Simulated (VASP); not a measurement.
AcAs, 4 atoms in the cell. Symmetry: P6_3/mmc, No. 194, hexagonal system. Conventional cell: a = 4.414 Å, b = 4.414 Å, c = 7.774 Å, α = 90.00°, β = 90.00°, γ = 120.00°. Ac (site symmetry -3m) has 6 As at 3.21 Å and 2 Ac at 3.89 Å within 4.2 Å. Within 4.2 Å of As (site symmetry -6m2) lie 6 Ac at 3.21 Å. 

- Program: VASP 6.6.1
- Task: single point
- Functional: PBEsol
- Potentials or basis: VASP PAW PBE potentials, release 64 (Ac, As)
- Cutoff: 520 eV
- k mesh: 8 × 8 × 4
- Occupations: gaussian, width 0.05 eV
- Spin: no spin polarisation
- Dipole correction: no
- Further INCAR settings: ALGO = Normal; EDIFF = 1e-07; NBANDS = 24

Potentials or basis: VASP PAW PBE potentials, release 64 (Ac, As).

The run is started by

```console
$ cat potpaw_PBE.64/Ac/POTCAR potpaw_PBE.64/As/POTCAR > POTCAR
$ mpirun -np 1 vasp_std > vasp.out
```

Hardware: 1 thread of Intel(R) Xeon(R) Platinum 8259CL CPU @ 2.50GHz (Skylake/Cascade Lake), with other jobs on the host.

Problem. Estimate the wall time of this run.

Solution. Run time: 110 s on 1 thread of Intel(R) Xeon(R) Platinum 8259CL CPU @ 2.50GHz (Skylake/Cascade Lake) (shared host), peak memory 0.33 GiB. Counts: scf iterations 16, k points 30.
